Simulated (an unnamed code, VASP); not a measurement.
## Two plane-wave programs on MgSe

File INCAR:

```
ALGO = Normal
EDIFF = 1E-6
ENCUT = 600
GGA = PE
GGA_COMPAT = F
ISIF = 2
ISMEAR = 0
LASPH = T
LCHARG = F
LREAL = F
LWAVE = F
NBANDS = 11
NELM = 120
PREC = Accurate
SIGMA = 0.1
```

KPOINTS

```
k-points
0
Gamma
  4 4 4
```

POSCAR

```
MgSe
1.0
    0.0000000000      2.9689276942      2.9689276942
    2.9689276942      0.0000000000      2.9689276942
    2.9689276942      2.9689276942      0.0000000000
Mg Se
1 1
Direct
    0.8180000000      0.9360000000      0.3220000000
    1.0680000000      1.1860000000      0.5720000000
```

Input for the unnamed code:

```yaml
crystal:
  lattice:
    - [0.0, 2.9689276942, 2.9689276942]
    - [2.9689276942, 0.0, 2.9689276942]
    - [2.9689276942, 2.9689276942, 0.0]
  atoms:
    - { symbol: Mg, position: [0.818, 0.936, 0.322] }
    - { symbol: Se, position: [1.068, 1.186, 0.572] }
basis:
  ecutwfc: 420
kpoints:
  mp_grid: { grid: [4, 4, 4] }
hamiltonian:
  xc: pbe
scf:
  occupations: { method: gaussian, width: 0.1 }
  max_iter: 40
output:
  forces: true
  stress: true
  eigenvalues: true
```

Alike in both runs: task single point; functional PBE; k mesh 4 × 4 × 4; occupations gaussian, width 0.1 eV; no spin polarisation.

|  | VASP | unnamed code |
| --- | --- | --- |
| version | VASP 6.6.1 | unnamed code |
| potentials or method | VASP PAW PBE potentials, release 64 (Mg, Se), cutoff 600 eV | scalar-relativistic, plane waves, PAW |
| valence electrons in the cell | 8 | 26 |

```tsv
	VASP	unnamed code	unnamed code less VASP
gap on the k mesh at the Fermi level (eV)	2.65	2.66	+0.007
least direct gap on the mesh (eV)	2.65	2.66	+0.007
pressure (GPa)	1.4	1.5	+0.04
```

VASP's potentials hold 8 valence electrons a cell and the unnamed code's 26, so a difference there can come from the potentials and not from the codes.

The k mesh is coarse, so the values compare programs but aren't converged.

Cost of the runs:

- unnamed code: 4.2 s of wall time on 1 thread (processor not recorded), started by `dft run input.yaml --threads 1 --pin off --max-ram 1331MiB --backend cpu --events-out ev --progress --plain --runs-dir out`.

Each run was timed once on a shared host, so it is rough. A time includes anything else that the run computed. The unnamed code was a development build. These times show the scale of the cost.
